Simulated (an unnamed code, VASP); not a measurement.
One calculation of Pd, two programs

```xyz
3
Lattice="4.5062 0.0000 0.0000 -2.2531 3.9025 0.0000 0.0000 0.0000 2.6732" Properties=species:S:1:pos:R:3 pbc="T T T"
Pd   -2.2531    3.9025    2.6732
Pd    0.0000    2.6017    1.3366
Pd    2.2531    1.3008    1.3366
```

Alike in both runs: functional PBE; k mesh 8 × 8 × 12; occupations fermi-dirac, width 0.05 eV; collinear spin.

The unnamed code relaxed the structure, and its values are those at the end. VASP's run is a single point on that final structure, the one shown.

|  | VASP | unnamed code |
| --- | --- | --- |
| version | VASP 6.6.1 | unnamed code |
| potentials or method | VASP PAW PBE potentials, release 64 (Pd) | plane waves (420 eV) with PAW, scalar-relativistic |
| plane-wave cutoff (eV) | 520 | 420 |
| valence electrons in the cell | 30 | 54 |

VASP gave:

* pressure (GPa): -0.4
* net moment per atom (μB): 0.00

Task: What did the unnamed code give for the same quantities?

Result: Pressure (GPa): 0.0; net moment per atom (μB): 0.00.

VASP's potentials hold 30 valence electrons a cell and the unnamed code's 54, so a difference there can come from the potentials and not from the codes. The unnamed code's warnings: seeded moment not kept.

Time and hardware:

- unnamed code: 171 s of wall time on 1 thread of an Intel Xeon Platinum 8259CL (Skylake/Cascade Lake), started by `dft run input.yaml --threads 1 --pin off --max-ram 3584MiB --backend cpu --events-out ev --progress --plain --runs-dir out`.

Each time is that of a single run on a shared host, so it is rough. The unnamed code's time covers its whole relaxation, of 6 steps. The unnamed code was a development build. These times show the scale of the cost.
